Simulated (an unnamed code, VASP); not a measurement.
One calculation of SiO2, two programs

```xyz
12
Lattice="5.0814 0.0000 0.0000 0.0000 5.0814 0.0000 0.0000 0.0000 7.0944" Properties=species:S:1:pos:R:3 pbc="T T T"
Si    3.5863    3.5863    3.5472
Si    4.0358    1.0456    5.3208
Si    1.0456    4.0358    1.7736
Si    1.4951    1.4951    0.0000
O     4.6025    3.8566    2.3083
O     0.4789    1.2248    5.8555
O     3.8566    4.6025    4.7861
O     1.3159    3.0196    0.5347
O     1.2248    0.4789    1.2389
O     2.0618    3.7655    3.0125
O     3.0196    1.3159    6.5597
O     3.7655    2.0618    4.0819
```

Alike in both runs: task single point; functional PBE; k mesh 4 × 4 × 4; occupations fermi-dirac, width 0.01 eV; no spin polarisation.

```csv
,VASP,unnamed code
version,VASP 6.6.1,unnamed code
potentials or method,"VASP PAW PBE potentials, release 64 (Si, O)",plane-wave PAW DFT
plane-wave cutoff (eV),600,420
valence electrons in the cell,64,64
```

|  | VASP | unnamed code | unnamed code less VASP |
| --- | --- | --- | --- |
| gap on the k mesh at the Fermi level (eV) | 5.51 | 5.52 | +0.003 |

Run times:

- unnamed code: 16 s of wall time on 8 threads of an Intel Xeon at 2.5 GHz (Skylake/Cascade Lake), started by `dft run input.yaml --threads 8 --pin off --max-ram 19783MiB --backend cpu --events-out ev --progress --plain --runs-dir out`.

Each run was timed once on a shared host, so it is rough. A run may also have computed things that aren't shown. The unnamed code was a development build. These times show the scale of the cost.
